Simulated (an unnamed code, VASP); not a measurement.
# One calculation of CoO, two programs

INCAR

```
SYSTEM = CoO
PREC = Accurate
ENCUT = 520
EDIFF = 1E-7
ISMEAR = 0
SIGMA = 0.05
LREAL = .FALSE.
LASPH = .TRUE.
NELM = 150
ALGO = Normal
ISIF = 2
LWAVE = .FALSE.
LCHARG = .FALSE.
ISPIN = 2
MAGMOM = 3 1
LORBIT = 11
LMAXMIX = 4
LDAU = .TRUE.
LDAUTYPE = 2
LDAUL = 2 -1
LDAUU = 3.32 0
LDAUJ = 0 0
LDAUPRINT = 1
GGA = PE
NBANDS = 18
```

File KPOINTS:

```
regular mesh
0
G
  12 12 12
  0 0 0
```

Contents of POSCAR:

```
CoO
1.0
    1.5054695445      0.8691832468      2.4399269062
   -1.5054695445      0.8691832468      2.4399269062
    0.0000000000     -1.7383664936      2.4399269062
Co O
1 1
Direct
    0.0000000000      0.0000000000      0.0000000000
    0.5000000000      0.5000000000      0.5000000000
```

Input for the unnamed code:

```yaml
crystal:
  lattice:
    - [1.5054695445, 0.8691832468, 2.4399269062]
    - [-1.5054695445, 0.8691832468, 2.4399269062]
    - [0.0, -1.7383664936, 2.4399269062]
  atoms:
    - { symbol: Co, position: [0.0, 0.0, 0.0], spin: 3.0 }
    - { symbol: O, position: [0.5, 0.5, 0.5], spin: 1.0 }
magnetization:
  spin_polarized: true
basis:
  ecutwfc: 420
  fft_grid_basis: typed
kpoints:
  mp_grid: { grid: [12, 12, 12] }
hamiltonian:
  xc: pbe
  hubbard: { sites: [{ species: Co, l: d, u_eff: 3.32 }] }
scf:
  occupations: { method: gaussian, width: 0.05 }
output:
  forces: true
  stress: true
  eigenvalues: true
  bader: true
  write_density: true
  volumetric_format: npy
  populations: true
  elf: true
```

Alike in both runs: task single point; functional PBE; k mesh 12 × 12 × 12; occupations gaussian, width 0.05 eV; collinear spin; Hubbard terms Co d U = 3.32 eV.

|  | VASP | unnamed code |
| --- | --- | --- |
| version | VASP 6.6.1 | unnamed code |
| potentials or method | VASP PAW PBE potentials, release 64 (Co, O) | scalar-relativistic, plane waves, PAW |
| plane-wave cutoff (eV) | 520 | 420 |
| valence electrons in the cell | 15 | 23 |

```tsv
	VASP	unnamed code	unnamed code less VASP
pressure (GPa)	1.8	10.5	+8.73
traceless stress, the component that is largest in VASP (GPa)	-0.99	1.12	+2.105
net moment per atom (μB)	1.50	1.50	0.000
size of the moment on the site where the two differ most (μB)	2.73	2.60	-0.130
```

Site moments also hang on the region over which each program counts them. The programs project onto different local orbitals, so the same U acts differently, and such runs can settle in different states. VASP's potentials hold 15 valence electrons a cell and the unnamed code's 23, so a difference there can come from the potentials and not from the codes. The unnamed code's warnings: reached outside group, stability check not made.

Run times:

|  | unnamed code | VASP |
| --- | --- | --- |
| wall time | 231 s | not given |
| run on | 2 threads | 1 core |
| processor | Intel Xeon Platinum 8259CL (Skylake/Cascade Lake) | AMD EPYC 9R45 (Zen 5) |
| launch command | `dft run input.yaml --threads 2 --pin off --max-ram 4096MiB --backend cpu --events-out ev --progress --plain --runs-dir out` | `mpirun -np 1 vasp_std > vasp.out` |

Each run was timed once on a shared host, so it is rough. A time includes anything else that the run computed. The unnamed code was a development build.
